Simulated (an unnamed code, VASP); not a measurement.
# W in VASP and in the unnamed code

```xyz
1
Lattice="-1.5917 1.5917 1.5917 1.5917 -1.5917 1.5917 1.5917 1.5917 -1.5917" Properties=species:S:1:pos:R:3 pbc="T T T"
W     0.0000    0.0000    0.0000
```

Alike in both runs: functional PBE; k mesh 19 × 19 × 19; occupations fermi-dirac, width 0.08 eV; no spin polarisation.

The unnamed code relaxed the structure, and its values are those at the end. VASP's run is a single point on that final structure, the one shown.

|  | VASP | unnamed code |
| --- | --- | --- |
| version | VASP 6.6.1 | unnamed code |
| potentials or method | VASP PAW PBE potentials, release 64 (W_sv) | PAW with the unnamed code's default frozen-core files, scalar-relativistic |
| plane-wave cutoff (eV) | 520 | 420 |
| valence electrons in the cell | 14 | 14 |

```tsv
	VASP	unnamed code	unnamed code less VASP
pressure (GPa)	0.5	0.0	-0.51
```

Spin-orbit coupling is off throughout.

Time and hardware:

|  | VASP | unnamed code |
| --- | --- | --- |
| wall time | not given | 2.4 s |
| run on | 1 core | 2 threads |
| processor | Intel Xeon 6975P-C (Granite Rapids) | Intel Xeon 6975P-C (Granite Rapids) |
| launch command | `mpirun -np 1 vasp_std > vasp.out` | `dft run input.yaml --threads 2 --pin off --max-ram 4096MiB --backend cpu --events-out ev --progress --plain --runs-dir out` |

Each run was timed once on a shared host, so it is rough. The unnamed code's time covers its whole relaxation, of 4 steps. The unnamed code was a development build. These times show the scale of the cost.
